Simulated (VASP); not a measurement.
BiAs:

```xyz
2
Lattice="0.0000 2.9198 2.9198 2.9198 0.0000 2.9198 2.9198 2.9198 0.0000" Properties=species:S:1:pos:R:3 pbc="T T T"
Bi    2.9198    2.9198    2.9198
As    0.0000    0.0000    0.0000
```

The cell was generated, and may not be a known phase.

* Program: VASP 6.6.1
* Task: relaxation of cell and atoms
* Functional: PBE
* Potentials or basis: VASP PAW PBE potentials, release 64 (Bi_d, As)
* Cutoff: 500 eV
* k mesh: 6 × 6 × 6
* Occupations: gaussian, width 0.2 eV
* Spin: no spin polarisation

At the start: pressure 7.7 GPa; volume 24.89 Å³/atom.

Task: How do energy, volume and symmetry change on relaxing?

Result: Over 3 steps the energy falls by 57.5 meV/atom and the volume is 27.53 Å³/atom (+10.6 %); space group Fm-3m (No. 225, to 0.1 Å) before and after.

Step by step:
```
step  energy change (eV)  largest force (eV/Å)  pressure (GPa)  volume (Å³)
   1              0.0000                0.0000            7.66        49.78
   2             -0.0697                0.0000           -3.57        58.86
   3             -0.1149                0.0000           -0.01        55.05
```

Final structure:
```
CELL_PARAMETERS angstrom
0.00000 3.01934 3.01934
3.01934 0.00000 3.01934
3.01934 3.01934 0.00000
ATOMIC_POSITIONS crystal
Bi 0.50000 0.50000 0.50000
As 0.00000 0.00000 0.00000
```

Cost: the PBE cell relaxation behind this (2 atoms in its input) took 45 s of wall time on one MPI rank of Intel Xeon 8481C. Command: `mpirun -np 1 vasp_std > vasp.out`. The host was shared with other jobs.
